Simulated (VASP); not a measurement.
# Ru: single point with LDA

Ru:

```
CELL_PARAMETERS angstrom
2.46421 0.00000 0.00000
0.00000 2.46421 0.00000
0.00000 0.00000 2.46421
ATOMIC_POSITIONS crystal
Ru 0.00000 0.00000 0.00000
```

This isn't the form of Ru at room conditions, which is hcp.

```json
{
  "Program": "VASP 6.6.1",
  "Task": "single point",
  "Functional": "LDA",
  "Potentials or basis": "VASP PAW LDA potentials, release 64 (Ru_pv)",
  "Cutoff": "500 eV",
  "k mesh": "13 × 13 × 13",
  "Occupations": "fermi-dirac, width 0.1 eV",
  "Spin": "non-collinear spin, zero start, spin-orbit coupling",
  "Starting moments": "[[0.0, 0.0, 0.0]] μB",
  "Dipole correction": "no",
  "Further INCAR settings": "ALGO = Normal; EDIFF = 1e-06; NBANDS = 25"
}
```

| Property | Result |
| --- | --- |
| Pressure | 1.2 GPa |
| Net moment | 0.00 μB per cell |
| Valence electrons inside the program's atomic spheres | Ru 12.78 |

Moments on the atoms (μB; x, y, z):
```
Ru  0.00 0.00 0.00
```

It took 35 s on 1 thread of Intel Xeon 8481C (shared host), peak memory 0.16 GiB.
